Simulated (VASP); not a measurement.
Input of a VASP 6.6.1 run:

INCAR

```
SYSTEM = BP
  PREC = Accurate
  ENCUT = 500
  EDIFF = 1E-6
  ISMEAR = 0
  SIGMA = 0.1
  LREAL = .FALSE.
  LASPH = .TRUE.
  NELM = 120
  ALGO = Normal
  ISIF = 2
  LWAVE = .FALSE.
  LCHARG = .FALSE.
  GGA = PE
  NBANDS = 16
  GGA_COMPAT = .FALSE.
```

KPOINTS

```
Automatic mesh
0
G
  6 4 6
  0 0 0
```

Contents of POSCAR:

```
BP
1.0
    3.1645438363      0.0000000000      0.0000000000
    0.0000000000      4.4753407433      0.0000000000
    0.0000000000      0.0000000000      3.2578266773
B P
2 2
Direct
    0.0000000000      0.0000000000      0.0000000000
    0.5000000000      0.5000000000      0.5000121000
    0.5000000000      0.2500000000      0.0000000000
    0.0000000000      0.7500000000      0.5000121000
```

Potentials or basis: VASP PAW PBE potentials, release 64 (B, P).

Command:

```sh
$ cat potpaw_PBE.64/B/POTCAR potpaw_PBE.64/P/POTCAR > POTCAR
$ mpirun -np 1 vasp_std > vasp.out
```

Estimate the largest force.

0.230 eV/Å.

Predict the band gap on the k mesh.

0.96 eV.

Stress tensor (GPa, compression positive):
```
 8.26  0.00  0.00
 0.00  5.53  0.00
 0.00  0.00 -4.05
```

A k mesh can miss the band edges. PBE gaps usually lie below the measured ones, often by a third to a half.

Run time: the PBE single point behind this (4 atoms in its input) took 14 s of wall time on one MPI rank of Intel Xeon Platinum 8375C (Ice Lake). The host was shared with other jobs, which can slow a run.
